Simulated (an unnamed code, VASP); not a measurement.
## MoS2 in VASP and in the unnamed code

```
S Mo
1.0
     3.14900    0.00000    0.00000
    -1.57450    2.72711    0.00000
     0.00000    0.00000   24.52000
S Mo
2 1
Direct
  0.66667 0.33333 0.31631
  0.66667 0.33333 0.44278
  0.33333 0.66667 0.37956
```

Alike in both runs: task single point; functional PBEsol; dispersion D3(BJ); k mesh 12 × 12 × 1; occupations gaussian, width 0.04 eV; no spin polarisation.

|  | VASP | unnamed code |
| --- | --- | --- |
| version | VASP 6.6.1 | unnamed code |
| potentials or method | VASP PAW PBE potentials, release 64 (S, Mo_sv), cutoff 400 eV | scalar-relativistic, plane waves, PAW |
| valence electrons in the cell | 26 | 26 |

|  | VASP | unnamed code | unnamed code less VASP |
| --- | --- | --- | --- |
| gap on the k mesh at the Fermi level (eV) | 1.77 | 1.77 | -0.005 |
| least direct gap on the mesh (eV) | 1.77 | 1.77 | -0.005 |
| rms of the force components (eV/Å) | 0.023 | 0.021 | -0.0019 |

VASP's potentials were made for PBE, not for PBEsol.

Cost of the runs:

- unnamed code: 4.2 s of wall time on 2 threads of an AMD EPYC 7R43 (Zen 3), started by `dft run input.yaml --threads 2 --pin off --max-ram 5120MiB --backend cpu --events-out ev --progress --plain --runs-dir out`.

Each time is that of a single run on a host shared with other jobs, which can slow it. A run may also have computed things that aren't shown. The unnamed code was a development build.
